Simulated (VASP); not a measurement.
CuF3, 4 atoms in the cell. Symmetry: Pm-3m, No. 221, cubic system. The conventional cell has a = 3.719 Å, b = 3.719 Å, c = 3.719 Å, α = 90.00°, β = 90.00°, γ = 90.00°. Cu (site symmetry m-3m) has 6 F at 1.86 Å within 2.5 Å. Within 2.5 Å of F (site symmetry 4/mmm) lie 2 Cu at 1.86 Å. 

- Program: VASP 6.6.1
- Task: single point
- Functional: PBE
- Potentials or basis: VASP PAW PBE potentials, release 64 (Cu, F)
- Cutoff: 600 eV
- k mesh: 5 × 5 × 5
- Occupations: fermi-dirac, width 0.0706 eV
- Spin: collinear spin
- Starting moments: [0.74, 0.1, 0.1, 0.1] μB
- Hubbard terms: Cu d U = 5.13 eV
- Dipole correction: no
- Further INCAR settings: ALGO = Normal; EDIFF = 1e-06; NBANDS = 28

Potentials or basis: VASP PAW PBE potentials, release 64 (Cu, F).

The run is started by

```bash
$ cat potpaw_PBE.64/Cu/POTCAR potpaw_PBE.64/F/POTCAR > POTCAR
$ mpirun -np 1 vasp_std > vasp.out
```

Hardware: 1 thread of Intel Xeon 8481C (shared host).

**Question.** How long does it take, and how much memory?

**Answer.** Run time: 30 s on 1 thread of Intel Xeon 8481C, on a shared host, peak memory 0.19 GiB. Counts: scf iterations 16, k points 10.
